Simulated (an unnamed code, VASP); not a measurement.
# One calculation of C, two programs

INCAR

```
  PREC = Accurate
  ENCUT = 600
  EDIFF = 1E-6
  ISMEAR = 0
  SIGMA = 0.15
  LREAL = F
  LASPH = T
  NELM = 120
  ALGO = Normal
  ISIF = 2
  LWAVE = F
  LCHARG = F
  GGA = PE
  NBANDS = 36
  GGA_COMPAT = F
```

The input KPOINTS:

```
Automatic mesh
0
Gamma
  18 18 2
```

File POSCAR:

```
C
1.0
    2.4074891903      0.0000000000      0.0000000000
   -1.2037445952      2.0849467981      0.0000000000
    0.0000000000      0.0000000000     31.1840639849
C
12
Direct
    0.6666666667      0.3333333333      0.9805841193
    0.6666666667      0.3333333333      0.4765728544
    0.6666666667      0.3333333333      0.7547604756
    0.6666666667      0.3333333333      0.2507492107
    0.0000000000      0.0000000000      0.6156666650
    0.3333333333      0.6666666667      0.2547604756
    0.0000000000      0.0000000000      0.1156666650
    0.6666666667      0.3333333333      0.6156666650
    0.3333333333      0.6666666667      0.7507492107
    0.3333333333      0.6666666667      0.1156666650
    0.3333333333      0.6666666667      0.4805841193
    0.3333333333      0.6666666667      0.9765728544
```

Input for the unnamed code:

```yaml
crystal:
  lattice:
    - [2.4074891903, 0.0, 0.0]
    - [-1.2037445952, 2.0849467981, 0.0]
    - [0.0, 0.0, 31.1840639849]
  atoms:
    - { symbol: C, position: [0.6666666667, 0.3333333333, 0.9805841193] }
    - { symbol: C, position: [0.6666666667, 0.3333333333, 0.4765728544] }
    - { symbol: C, position: [0.6666666667, 0.3333333333, 0.7547604756] }
    - { symbol: C, position: [0.6666666667, 0.3333333333, 0.2507492107] }
    - { symbol: C, position: [0.0, 0.0, 0.615666665] }
    - { symbol: C, position: [0.3333333333, 0.6666666667, 0.2547604756] }
    - { symbol: C, position: [0.0, 0.0, 0.115666665] }
    - { symbol: C, position: [0.6666666667, 0.3333333333, 0.615666665] }
    - { symbol: C, position: [0.3333333333, 0.6666666667, 0.7507492107] }
    - { symbol: C, position: [0.3333333333, 0.6666666667, 0.115666665] }
    - { symbol: C, position: [0.3333333333, 0.6666666667, 0.4805841193] }
    - { symbol: C, position: [0.3333333333, 0.6666666667, 0.9765728544] }
basis:
  ecutwfc: 520.0
kpoints:
  mp_grid: { grid: [18, 18, 2] }
hamiltonian:
  xc: pbe
  pseudopotentials: { kind: paw, paw: { folder: soft_1 } }
scf:
  occupations: { method: gaussian, width: 0.15 }
output:
  forces: true
  stress: true
  eigenvalues: true
  write_density: true
  write_potential: true
  elf: true
  volumetric_format: npy
```

Alike in both runs: task single point; functional PBE; k mesh 18 × 18 × 2; occupations gaussian, width 0.15 eV; no spin polarisation.

```csv
,VASP,unnamed code
version,VASP 6.6.1,unnamed code
potentials or method,"VASP PAW PBE potentials, release 64 (C)","scalar-relativistic, plane waves, PAW"
plane-wave cutoff (eV),600,520
valence electrons in the cell,48,48
```

VASP gave:

- gap on the k mesh at the Fermi level (eV): none
- rms of the force components (eV/Å): 0.976

Problem. What did the unnamed code give for the same quantities?

Solution. gap on the k mesh at the Fermi level (eV): none; rms of the force components (eV/Å): 0.979.

Atom by atom the forces differ by 0.003 eV/Å (rms over components). A gap of «none» marks a metal or a gap that the smearing closes. The unnamed code's warnings: xc potential rough in thin density.

Cost of the runs:

|  | unnamed code | VASP |
| --- | --- | --- |
| wall time | 10 s | not given |
| run on | 4 threads | 1 core |
| processor | Arm Neoverse V2 | virtual AMD Turin |
| launch command | `dft run input.yaml --threads 4 --pin off --max-ram 8192MiB --backend cpu --events-out ev --progress --plain --runs-dir out` | `mpirun -np 1 vasp_std > vasp.out` |

Each run was timed once on a shared host, so it is rough. A time includes anything else that the run computed. The unnamed code was a development build.
